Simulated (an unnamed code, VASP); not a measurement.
## One calculation of Ir, two programs

```
Ir
1.0
     0.00000    1.90609    1.90609
     1.90609    0.00000    1.90609
     1.90609    1.90609    0.00000
Ir
1
Direct
  0.00000 0.00000 0.00000
```

Alike in both runs: task single point; functional LDA; k mesh 14 × 14 × 14; occupations fermi-dirac, width 0.03 eV; no spin polarisation.

```csv
,VASP,unnamed code
version,VASP 6.6.1,unnamed code
potentials or method,"VASP PAW LDA potentials, release 64 (Ir), cutoff 520 eV","plane waves (420 eV) with PAW, scalar-relativistic"
valence electrons in the cell,9,17
```

The unnamed code gave:

| Item | Value |
| --- | --- |
| pressure (GPa) | -0.2 |

Problem. What did VASP give for the same quantities?

Solution. Pressure (GPa): 2.4.

LDA's correlation is that of Perdew and Zunger in VASP and of Perdew and Wang (1992) in the unnamed code. VASP's potentials hold 9 valence electrons a cell and the unnamed code's 17, so a difference there can come from the potentials and not from the codes.

Spin-orbit coupling is off throughout.

Run times:

|  | VASP | unnamed code |
| --- | --- | --- |
| wall time | not given | 0.81 s |
| run on | 1 core | 2 threads |
| processor | Intel Xeon 6975P-C | Arm Neoverse V2 |
| launch command | `mpirun -np 1 vasp_std > vasp.out` | `dft run input.yaml --threads 2 --pin off --max-ram 5120MiB --backend cpu --events-out ev --progress --plain --runs-dir out` |

Each run was timed once on a shared host, so it is rough. A time includes anything else that the run computed. The unnamed code was a development build. These times show the scale of the cost.
